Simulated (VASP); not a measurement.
Set up this calculation in VASP 6.6.1, as the native input.

```yaml
Task: single point
Functional: PBE
Potentials_or_basis: VASP PAW PBE potentials, release 64 (Na_pv, Tb_3, C), 4f in core
Cutoff: 600 eV
k_mesh: 6 × 4 × 4
Occupations: gaussian, width 0.2 eV
Spin: no spin polarisation
Dipole_correction: no
Further_INCAR_settings: ALGO = Normal; EDIFF = 1e-06; NBANDS = 29
```

The structure of NaTbC lies in POSCAR:

```
NaTbC
1.0
   -3.9933544313      0.0000000029      0.0000000000
    0.0000000000      0.0000000000     -5.4143478540
   -0.0000000050     -6.9166927677      0.0000000000
Na Tb C
2 2 2
Direct
    0.0000000000      0.0000000000      0.0000000000
    0.5000000000      0.0000000000      0.5000000000
    0.5000000000      0.5000000000      0.8333333333
    1.0000000000      0.5000000000      0.3333333333
    1.0000000000      0.5000000000      0.6666666667
    0.5000000000      0.5000000000      0.1666666667
```

These files were run (other wordings do the same):

INCAR

```
SYSTEM = NaTbC
ALGO     = Normal         ! electronic algorithm
EDIFF    = 1E-6           ! SCF threshold, eV
ENCUT    = 600            ! plane-wave cutoff, eV
GGA      = PE             ! functional
GGA_COMPAT= .FALSE.      
ISIF     = 2              ! what is computed and relaxed
ISMEAR   = 0              ! smearing method
LASPH    = .TRUE.         ! aspherical terms in the spheres
LCHARG   = .FALSE.        ! write CHGCAR
LMAXMIX  = 6              ! l up to which the mixer works
LREAL    = .FALSE.        ! projectors in reciprocal space
LWAVE    = .FALSE.        ! write WAVECAR
NBANDS   = 29             ! bands
NELM     = 200            ! most SCF steps
PREC     = Accurate       ! precision mode
SIGMA    = 0.2            ! smearing width, eV
```

KPOINTS

```
k-points
0
G
  6 4 4
  0 0 0
```

Potentials or basis: VASP PAW PBE potentials, release 64 (Na_pv, Tb_3, C), 4f in core.

Command:

```console
$ cat potpaw_PBE.64/Na_pv/POTCAR potpaw_PBE.64/Tb_3/POTCAR potpaw_PBE.64/C/POTCAR > POTCAR
$ mpirun -np 1 vasp_std > vasp.out
```

It gave:

| Property | Result |
| --- | --- |
| Pressure | 0.5 GPa |
| Largest force | 0.012 eV/Å |
| Band gap on the k mesh | zero (bands 20 and 21 overlap by 1.16 eV) |

Caveat: spin-orbit coupling is left out, which moves the levels of the heavy elements; the 4f electrons are frozen in the core, so they carry no moment and show no levels.

Wall time 2.5 min on 1 thread of Intel(R) Xeon(R) Platinum 8488C (Sapphire Rapids), with other jobs on the host, peak memory 0.38 GiB.
